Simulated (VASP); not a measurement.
Set up this calculation in VASP 6.6.1, as the native input.

* Task: single point
* Functional: PBEsol
* Potentials or basis: VASP PAW PBE potentials, release 64 (K_sv, Ca_sv, Hf_pv, Sb, O)
* Cutoff: 520 eV
* k mesh: 6 × 6 × 6
* Occupations: gaussian, width 0.05 eV
* Spin: no spin polarisation
* Dipole correction: no
* Further INCAR settings: ALGO = Normal; EDIFF = 1e-06; NBANDS = 46

The structure of KCaHfSbO6 lies in POSCAR:

```
KCaHfSbO6
1.0
    0.0000000000      4.0194861433      4.0194861433
    4.0194861433      0.0000000000      4.0194861433
    4.0194861433      4.0194861433      0.0000000000
K Ca Hf Sb O
1 1 1 1 6
Direct
    0.2499986543      0.2500014350      0.2500014350
    0.7473596419      0.7528155133      0.7528155133
    0.0000986693     -0.0001052148     -0.0001052148
    0.4997920973      0.5002216945      0.5002216945
    0.7448562907      0.2542794465      0.2542794465
    0.2557993919      0.7448562907      0.7448562907
    0.7587353467      0.7318146143      0.2655925599
    0.2444862786      0.2649099940      0.7309772347
    0.2444862786      0.7309772347      0.2649099940
    0.7587353467      0.2655925599      0.7318146143
```

This cell differs from its parent crystal: atoms displaced along a vibrational mode.

One way to write it, as run:

INCAR

```
  PREC = Accurate
  ENCUT = 520
  EDIFF = 1E-6
  ISMEAR = 0
  SIGMA = 0.05
  LREAL = F
  LASPH = T
  NELM = 100
  ALGO = Normal
  ISIF = 2
  LWAVE = F
  LCHARG = F
  GGA = PS
  NBANDS = 46
```

KPOINTS

```
regular mesh
0
Gamma
  6 6 6
```

Potentials or basis: VASP PAW PBE potentials, release 64 (K_sv, Ca_sv, Hf_pv, Sb, O).

Run with:

```bash
$ cat potpaw_PBE.64/K_sv/POTCAR potpaw_PBE.64/Ca_sv/POTCAR potpaw_PBE.64/Hf_pv/POTCAR potpaw_PBE.64/Sb/POTCAR potpaw_PBE.64/O/POTCAR > POTCAR
$ mpirun -np 1 vasp_std > vasp.out
```

Results of the run:

* Pressure: -0.4 GPa
* Largest force: 0.908 eV/Å
* Band gap on the k mesh: 3.42 eV

Caveat: the cell differs from its parent crystal (atoms displaced along a vibrational mode); the PAW data sets were made with another functional, which shifts forces and pressure a little; spin-orbit coupling is left out, which moves the levels of the heavy elements.

It took 8.1 min on 1 thread of Intel(R) Xeon(R) Platinum 8259CL CPU @ 2.50GHz (Skylake/Cascade Lake), on a shared host, peak memory 0.55 GiB.
